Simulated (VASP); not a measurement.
Wanted: the native input for a VASP 6.6.1 run.

```
Task                   : single point
Functional             : PBE
Potentials or basis    : VASP PAW PBE potentials, release 64 (Se)
Cutoff                 : 500 eV
k mesh                 : 16 × 16 × 15
Occupations            : fermi-dirac, width 0.1 eV
Spin                   : no spin polarisation
Dipole correction      : no
Further INCAR settings : ALGO = Normal; EDIFF = 1e-06; NBANDS = 9
```

The structure of Se lies in POSCAR:

```
Se
1.0
    2.9176025030      0.0000000000      0.0000000000
   -1.4588012515      2.5267178858      0.0000000000
    0.0000000000      0.0000000000      2.5658462282
Se
1
Direct
    0.0000000000      0.0000000000      0.0000000000
```

This isn't the form of Se at room conditions, which is trigonal, of chains.

The input as run:

INCAR

```
SYSTEM = Se
  PREC = Accurate
  ENCUT = 500
  EDIFF = 1E-6
  ISMEAR = -1
  SIGMA = 0.1
  LREAL = .False.
  LASPH = .True.
  NELM = 120
  ALGO = Normal
  ISIF = 2
  LWAVE = .False.
  LCHARG = .False.
  GGA = PE
  NBANDS = 9
  GGA_COMPAT = .False.
```

KPOINTS

```
Automatic mesh
0
Gamma
  16 16 15
  0 0 0
```

Potentials or basis: VASP PAW PBE potentials, release 64 (Se).

Launch:

```console
$ cat potpaw_PBE.64/Se/POTCAR > POTCAR
$ mpirun -np 1 vasp_std > vasp.out
```

Results of the run:

```
Pressure               : 14.3 GPa
Band gap on the k mesh : zero (bands 3 and 4 overlap by 7.28 eV)
```

Caveat: the cell stands under pressure.

It took 16 s on 1 thread of Intel Xeon 8481C, with other jobs on the host, peak memory 0.16 GiB.
